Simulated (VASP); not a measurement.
K: single point with PBE+D3(BJ)

The system is K.

```
K
1.0
    10.07961    0.00000    0.00000
     0.00000   10.07961    0.00000
     0.00000    0.00000    4.32460
K
1
Direct
  0.00000 0.00000 0.00000
```

```yaml
Program: VASP 6.6.1
Task: single point
Functional: PBE
Dispersion: D3(BJ)
Potentials_or_basis: VASP PAW PBE potentials, release 64 (K_sv)
Cutoff: 500 eV
k_mesh: 2 × 2 × 4
Occupations: gaussian, width 0.1 eV
Spin: no spin polarisation
```

| Quantity | Value |
| --- | --- |
| Pressure | 0.0 GPa |
| Band gap on the k mesh | zero (an odd number of electrons rules out a gap without spin polarisation) |
| Dispersion energy per atom | -0.018 eV |

Levels at points of the mesh, in eV from the Fermi level:
```csv
k point,band 2,band 3,band 4,band 5,band 6,band 7
"(0.00, 0.00, 0.00)",-16.07,-16.07,-16.00,-0.62,1.41,1.41
"(0.50, 0.00, 0.00)",-16.07,-16.07,-16.00,-0.59,1.01,1.46
"(0.50, 0.50, 0.00)",-16.07,-16.07,-16.00,-0.56,1.09,1.09
"(0.00, 0.00, 0.50)",-16.07,-16.07,-16.07,1.39,1.68,2.40
"(0.50, 0.00, 0.50)",-16.07,-16.07,-16.07,1.42,1.74,2.28
"(0.50, 0.50, 0.50)",-16.07,-16.07,-16.07,1.45,1.80,2.30
```

Run time: 65 s on 1 thread of AMD EPYC 7R43 64-Core Processor (Zen 3) (shared host), peak memory 0.4 GiB.

Caveat: the k points lie up to 0.36 Å⁻¹ apart, too coarse for converged energies and pressures of a metal.
